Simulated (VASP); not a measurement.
A run of VASP 6.6.1 is set up as follows.

INCAR

```
PREC = Accurate ; ENCUT = 520
EDIFF = 1E-7 ; ISMEAR = 0
SIGMA = 0.05 ; LREAL = F
LASPH = T ; NELM = 80
ALGO = Normal ; ISIF = 2
LWAVE = F ; LCHARG = F
GGA = PE ; NBANDS = 31
```

The input KPOINTS:

```
regular mesh
0
Gamma
  6 6 4
```

File POSCAR:

```
HfO2
1.0
    3.6043047840      0.0000000000      0.0000000000
    0.0000000000      3.6043047840      0.0000000000
    0.0000000000      0.0000000000      5.2639672632
Hf O
2 4
Direct
    0.5000000000      0.5000000000      0.5000000000
    0.0000000000      0.0000000000      0.0000000000
    0.0000000000      0.4819193953      0.7043444701
    0.5000000000     -0.0180806047      0.8178402805
    0.5000000000     -0.0180806047      0.3178402805
    0.0000000000      0.4819193953      0.2043444701
```

Potentials or basis: VASP PAW PBE potentials, release 64 (Hf_pv, O).

The run is started by

```sh
$ cat potpaw_PBE.64/Hf_pv/POTCAR potpaw_PBE.64/O/POTCAR > POTCAR
$ mpirun -np 1 vasp_std > vasp.out
```

(1) Estimate the pressure.

(2) Estimate the band gap on the k mesh.

(3) Predict the largest force.

## Answers

(1) -2.2 GPa.

(2) 4.67 eV (least direct gap 4.72 eV).

(3) 0.971 eV/Å.

Caveat: the cell differs from its parent crystal (all O atoms moved +0.087 Å, as atom 3 towards its neighbour atom 2 (Hf) at 2.420 Å); spin-orbit coupling is left out, which moves the levels of the heavy elements.

Cost: the PBE single point behind this (6 atoms in its input) needed 2.1 min (wall time) on one MPI rank of Intel Xeon Platinum 8259CL (Skylake/Cascade Lake). The host was shared with other jobs, which can slow a run.
